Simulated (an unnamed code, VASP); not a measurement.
**Two plane-wave programs on Ta2Si**

```xyz
6
Lattice="-3.0684 3.0684 2.5199 3.0684 -3.0684 2.5199 3.0684 3.0684 -2.5199" Properties=species:S:1:pos:R:3 pbc="T T T"
Ta    2.2533    1.1863    2.5199
Ta   -1.1863    2.2533    2.5199
Ta    0.8151    1.8821    0.0000
Ta    4.2547    0.8151    0.0000
Si    0.0000    0.0000    1.4728
Si    0.0000    0.0000    3.5670
```

Change from the starting cell: mode 4 (110.0 1/cm) frozen in, largest displacement +0.263 Å.

Alike in both runs: task single point; functional PBEsol; k mesh 12 × 12 × 12; occupations gaussian, width 0.15 eV; no spin polarisation.

|  | VASP | unnamed code |
| --- | --- | --- |
| version | VASP 6.6.1 | unnamed code |
| potentials or method | VASP PAW PBE potentials, release 64 (Ta_pv, Si) | scalar-relativistic, plane waves, PAW |
| plane-wave cutoff (eV) | 520 | 420 |
| valence electrons in the cell | 52 | 60 |

VASP gave:

* gap on the k mesh at the Fermi level (eV): none
* pressure (GPa): 8.2
* traceless stress, the component that is largest in VASP (GPa): 12.04
* rms of the force components (eV/Å): 1.645

Problem. Estimate the unnamed code's values.

Solution. gap on the k mesh at the Fermi level (eV): none; pressure (GPa): 7.9; traceless stress, the component that is largest in VASP (GPa): 12.06; rms of the force components (eV/Å): 1.645.

VASP's potentials were made for PBE, not for PBEsol. Atom by atom the forces differ by 0.006 eV/Å (rms over components). A gap of «none» marks a metal or a gap that the smearing closes. The functional is the same, so the differences come from potentials, cutoffs and numerics. VASP's potentials hold 52 valence electrons a cell and the unnamed code's 60, so a difference there can come from the potentials and not from the codes.

Spin-orbit coupling is off throughout.

How long it took:

- unnamed code: 6.3 s of wall time on 2 threads of an AMD EPYC 9R45 (Zen 5), started by `dft run input.yaml --threads 2 --pin off --max-ram 5120MiB --backend cpu --events-out ev --progress --plain --runs-dir out`.

Each time is that of a single run on a shared host, so it is rough. A run may also have computed things that aren't shown. The unnamed code was a development build. These times show the scale of the cost.
